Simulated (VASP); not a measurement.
## Nb: electric field gradients with PBEsol

Crystal: Nb.

```xyz
1
Lattice="0.0000 2.0516 2.1150 2.0516 0.0000 2.1150 2.0516 2.0516 0.0000" Properties=species:S:1:pos:R:3 pbc="T T T"
Nb    0.0000    0.0000    0.0000
```

This cell differs from its parent crystal: equal xx and yy strain of -3 %.

| Property | Result |
| --- | --- |
| Program | VASP 6.6.1 |
| Task | electric field gradients |
| Functional | PBEsol |
| Potentials or basis | VASP PAW PBE potentials, release 64 (Nb_sv) |
| Cutoff | 400 eV |
| k mesh | 13 × 13 × 13 |
| Occupations | fermi-dirac, width 0.08 eV |
| Spin | no spin polarisation |
| Dipole correction | no |
| Further INCAR settings | ALGO = Normal; EDIFF = 1e-08; NBANDS = 12 |

```
Pressure                                : 2.5 GPa
Band gap on the k mesh                  : zero (an odd number of electrons rules out a gap without spin polarisation)
Largest electric field gradient by atom : Nb -19.8 V/Å²
```

Stress tensor (GPa, compression positive):
```
-0.45  0.00  0.00
 0.00 -0.45  0.00
 0.00  0.00  8.32
```

Levels at points of the mesh, in eV from the Fermi level:
```csv
k point,band 3,band 4,band 5,band 6,band 7,band 8,band 9,band 10
"(0.00, 0.00, 0.00)",-29.92,-29.92,-6.34,-0.16,0.22,0.22,2.60,3.13
```

Electric field gradients, principal values (V/Å²):
```tsv
atom	least	middle	greatest (by size)
1 Nb	9.922	9.923	-19.846
```

Run time: 42 s on 1 thread of Intel(R) Xeon(R) Processor (Emerald Rapids), with other jobs on the host, peak memory 0.14 GiB.

Caveat: the cell differs from its parent crystal (equal xx and yy strain of -3 %); the stress differs along the axes, from -0 to 8 GPa; without QUAD_EFG the Cq values of the log hold for a quadrupole moment of 1 mb, not for the nuclei; the PAW data sets were made with another functional, which shifts forces and pressure a little.
